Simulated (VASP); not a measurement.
# Hf2Si (I4/mcm) in VASP: relaxation of cell and atoms with LDA

Aim: the relaxation of cell and atoms of Hf2Si with LDA.

All numbers are computed with VASP 6.6.1; they aren't measurements. Logs are shortened: lines on timing, memory, paths and dates and some standing lists are left out, and cuts for length are marked.

## 1. The cell of the first run

Symmetry: I4/mcm, No. 140, tetragonal system. The conventional cell has a = 6.551 Å, b = 6.551 Å, c = 5.166 Å, α = 90.00°, β = 90.00°, γ = 90.00°. Hf (site symmetry m2m) has 4 Si at 2.79 Å and 11 Hf at 2.90 to 3.50 Å within 3.7 Å. Within 3.4 Å of Si (site symmetry 422) lie 2 Si at 2.58 Å and 8 Hf at 2.79 Å.

## 2. Relaxation of cell and atoms, LDA

File INCAR:

```
SYSTEM = Hf2Si
PREC = Accurate ; ENCUT = 600
EDIFF = 1E-6 ; ISMEAR = 0
SIGMA = 0.1 ; LREAL = .False.
LASPH = .True. ; NELM = 80
ALGO = Fast ; ISIF = 3
LWAVE = .False. ; LCHARG = .False.
GGA = CA ; IBRION = 2
NSW = 100 ; EDIFFG = -0.005
```

File KPOINTS:

```
Automatic mesh
0
Gamma
  10 10 10
  0 0 0
```

File POSCAR:

```
Hf2Si
1.0
   -3.2753522240      3.2753522240      2.5828233930
    3.2753522240     -3.2753522240      2.5828233930
    3.2753522240      3.2753522240     -2.5828233930
Hf Si
4 2
Direct
    0.8435136200      0.6564863800      0.5000000000
    0.3435136200      0.8435136200      0.1870272400
    0.1564863800      0.3435136200      0.5000000000
    0.6564863800      0.1564863800      0.8129727600
    0.7500000000      0.7500000000      0.0000000000
    0.2500000000      0.2500000000      0.0000000000
```

Potentials or basis: VASP PAW LDA potentials, release 64 (Hf_pv, Si).

On the command line:

```sh
> cat potpaw_LDA.64/Hf_pv/POTCAR potpaw_LDA.64/Si/POTCAR > POTCAR
> mpirun -np 1 vasp_std > vasp.out
```

OUTCAR:

```text
SYSTEM = Hf2Si
   PREC = Accurate
   ENCUT = 600
   EDIFF = 1E-6
   ISMEAR = 0
   LREAL = .False.
   LASPH = .True.
   NELM = 80
   ISIF = 3
   GGA = CA
   IBRION = 2
   NSW = 100
   EDIFFG = -0.005

 ion  position               nearest neighbor table
   1  0.844  0.656  0.500-   6 2.79   5 2.79   5 2.79   6 2.79   3 2.90   3 3.11   3 3.11   4 3.30
                             2 3.30   4 3.30   2 3.30   4 3.50   2 3.50   2 3.50   4 3.50
   2  0.344  0.844  0.187-   5 2.79   6 2.79   6 2.79   5 2.79   4 2.90   4 3.11   4 3.11   1 3.30
                             3 3.30   3 3.30   1 3.30   1 3.50   3 3.50   1 3.50   3 3.50
   3  0.156  0.344  0.500-   5 2.79   6 2.79   6 2.79   5 2.79   1 2.90   1 3.11   1 3.11   4 3.30
                             2 3.30   4 3.30   2 3.30   4 3.50   2 3.50   4 3.50   2 3.50
   4  0.656  0.156  0.813-   5 2.79   6 2.79   6 2.79   5 2.79   2 2.90   2 3.11   2 3.11   1 3.30
                             3 3.30   3 3.30   1 3.30   1 3.50   3 3.50   1 3.50   3 3.50
   5  0.750  0.750  0.000-   6 2.58   6 2.58   2 2.79   4 2.79   4 2.79   2 2.79   1 2.79   1 2.79
                             3 2.79   3 2.79
   6  0.250  0.250  0.000-   5 2.58   5 2.58   2 2.79   4 2.79   4 2.79   2 2.79   3 2.79   1 2.79
                             1 2.79   3 2.79

  LATTYP: Found a body centered tetragonal cell.
 ALAT       =     6.5507044480
 C/A-ratio  =     0.7885635548

  Lattice vectors:

 A1 = (  -3.2753522240,   3.2753522240,   2.5828233930)
 A2 = (   3.2753522240,  -3.2753522240,   2.5828233930)
 A3 = (   3.2753522240,   3.2753522240,  -2.5828233930)

Analysis of symmetry for initial positions (statically):
=====================================================================
 Subroutine PRICEL returns:
 Original cell was already a primitive cell.

 Routine SETGRP: Setting up the symmetry group for a
 body centered tetragonal supercell.

 Subroutine GETGRP returns: Found 16 space group operations
 (whereof  8 operations were pure point group operations)
 out of a pool of 16 trial point group operations.

The static configuration has the point symmetry C_4h.
 The point group associated with its full space group is D_4h.

Analysis of symmetry for dynamics (positions and initial velocities):
=====================================================================
 Subroutine PRICEL returns:
 Original cell was already a primitive cell.

 Routine SETGRP: Setting up the symmetry group for a
 body centered tetragonal supercell.

 Subroutine GETGRP returns: Found 16 space group operations
 (whereof  8 operations were pure point group operations)
 out of a pool of 16 trial point group operations.

The dynamic configuration has the point symmetry C_4h.
 The point group associated with its full space group is D_4h.
[... 115 lines left out ...]
   POTIM  = 0.5000    time-step for ionic-motion
   TEBEG  =    0.0;   TEEND  =   0.0 temperature during run
   PSTRESS=    0.0 pullay stress
   NELECT =      48.0000    total number of electrons
   NUPDOWN=      -1.0000    fix difference up-down
   EMIN   =  10.00;   EMAX   =-10.00  energy-range for DOS
   EFERMI =   0.00;   METHOD = LEGACY
   ISMEAR =     0;   SIGMA  =   0.10  broadening in eV -4-tet -1-fermi 0-gaus
   EFERMI_NEDOS =   21; number of points for ismear=-14 and -15
   IALGO  =     68    algorithm
   IMIX   =      4    mixing-type and parameters
     AMIX     =   0.40;   BMIX     =  1.00
     AMIX_MAG =   1.60;   BMIX_MAG =  1.00
  volume/ion in A,a.u.               =      18.47       124.66
  Fermi-wavevector in a.u.,A,eV,Ry     =   1.238602  2.340618 20.873162  1.534134
  Thomas-Fermi vector in A             =   2.373120
   LORBIT       =      0    0 simple, 1 ext, 2 COOP (PROOUT), +10 PAW based schemes
   GGA     = CA    functional components
   LHFCALC =     F    Hartree Fock is set to
   AEXX    =    0.0000 exact exchange contribution
   IVDW    =     0    specifies the selected vdW correction
   LEPSILON=     F    determine dielectric tensor
   LRPA    =     F    only Hartree local field effects (RPA)
 conjugate gradient relaxation of ions
 non-spin polarized calculation
 RMM-DIIS sequential band-by-band and
 Gauss-broadening in eV      SIGMA  =   0.10
  energy-cutoff  :      600.00
  volume of cell :      110.83
 maximum number of plane-waves:      3727
   NGX = 21   NGY = 21   NGZ = 21

--------------------------------------- Ionic step        1  -------------------------------------------

 number of electron      48.0000005 magnetization

 Free energy of the ion-electron system (eV)
  ---------------------------------------------------
  ext. energy  EPLUGINS =         0.00000000
  ---------------------------------------------------
  free energy    TOTEN  =       -59.38917124 eV

  energy without entropy =      -59.37726309  energy(sigma->0) =      -59.38321716

------------------------ aborting loop because EDIFF is reached ----------------------------------------

  FORCE on cell =-STRESS in cart. coord.  units (eV):
  Direction    XX          YY          ZZ          XY          YZ          ZX
  --------------------------------------------------------------------------------------
  -------------------------------------------------------------------------------------
  Total       -4.2898474     -4.2898474     -3.9077693      0.0000000     -0.0000000      0.0000000
  in kB      -62.0128523    -62.0128523    -56.4896354      0.0000000     -0.0000000      0.0000000
  external PRESSURE =     -60.1717800 kB  Pullay stress =       0.0000000 kB
[... 147 lines left out ...]
--------------------------------------- Ionic step        5  -------------------------------------------

 number of electron      47.9999999 magnetization

 Free energy of the ion-electron system (eV)
  ---------------------------------------------------
  ext. energy  EPLUGINS =         0.00000000
  ---------------------------------------------------
  free energy    TOTEN  =       -59.47708036 eV

  energy without entropy =      -59.46513111  energy(sigma->0) =      -59.47110573

 E-fermi :   6.3359     XC(G=0): -11.9039

 val. band max:        6.3356219093   @ k =   0.3000   0.2000   0.1000
 cond. band min:       6.3368720073   @ k =   0.5000   0.5000   0.5000
 fundamental gap:      0.0012500980
 Fermi energy:         6.3358731549

 k-point     1 :       0.0000    0.0000    0.0000
  band No.  band energies     occupation
      1     -23.7440      2.00000
      2     -23.7294      2.00000
      3     -23.5889      2.00000
      4     -23.5889      2.00000
      5     -23.5506      2.00000
      6     -23.5506      2.00000
[... 733 lines left out ...]
     27       8.2218      0.00000
     28       8.6749      0.00000

 [... further k-points ...]
[... 5 lines left out ...]
  --------------------------------------------------------------------------------------
  -------------------------------------------------------------------------------------
  Total        0.0139688      0.0139688      0.0198767      0.0000000     -0.0000000      0.0000000
  in kB        0.2104996      0.2104996      0.2995280      0.0000000     -0.0000000      0.0000000
  external PRESSURE =       0.2401758 kB  Pullay stress =       0.0000000 kB
[... 21 lines left out ...]
  FREE ENERGIE OF THE ION-ELECTRON SYSTEM (eV)
  ---------------------------------------------------
  free  energy   TOTEN  =       -59.4770803593 eV

  energy  without entropy=      -59.4651311095  energy(sigma->0) =      -59.47110573

 reached required accuracy - stopping structural energy minimisation
```

It took 13 min on 1 thread of AMD EPYC 9R45 (Zen 5), shared host; peak memory 0.41 GiB.

Results:

```
Free energy                           : -59.4771 eV
Relaxed volume                        : 17.72 Å³/atom
Relaxed cell                          : a = 5.229 Å, b = 5.229 Å, c = 5.229 Å, α = 103.80°, β = 103.80°, γ = 121.53°
Space group after relaxing (to 0.1 Å) : I4/mcm (No. 140)
Energy gained by relaxing             : 14.7 meV/atom
Ionic steps                           : 5
Pressure after relaxing               : 0.0 GPa
Largest force after relaxing          : 0.004 eV/Å
Band gap on the k mesh                : zero (bands 24 and 25 overlap by 0.84 eV)
```

Forces on the atoms (eV/Å):
```
Hf   0.003 -0.003  0.000
Hf  -0.003 -0.003  0.000
Hf  -0.003  0.003  0.000
Hf   0.003  0.003  0.000
Si   0.000  0.000  0.000
Si   0.000  0.000  0.000
```

The path:
| step | energy change (eV) | largest force (eV/Å) | pressure (GPa) | volume (Å³) |
| --- | --- | --- | --- | --- |
| 1 | 0.0000 | 0.0298 | -6.02 | 110.83 |
| 2 | 0.1128 | 0.0737 | 10.77 | 100.07 |
| 3 | -0.0876 | 0.0020 | -0.09 | 106.41 |
| 4 | -0.0876 | 0.0013 | 0.01 | 106.32 |
| 5 | -0.0879 | 0.0042 | 0.02 | 106.32 |

Final structure:
```
CELL_PARAMETERS angstrom
-3.22622 3.22622 2.55370
3.22622 -3.22622 2.55370
3.22622 3.22622 -2.55370
ATOMIC_POSITIONS crystal
Hf 0.84345 0.65655 0.50000
Hf 0.34345 0.84345 0.18689
Hf 0.15655 0.34345 0.50000
Hf 0.65655 0.15655 0.81311
Si 0.75000 0.75000 0.00000
Si 0.25000 0.25000 0.00000
```

Caveat: spin-orbit coupling is left out, which moves the levels of the heavy elements.
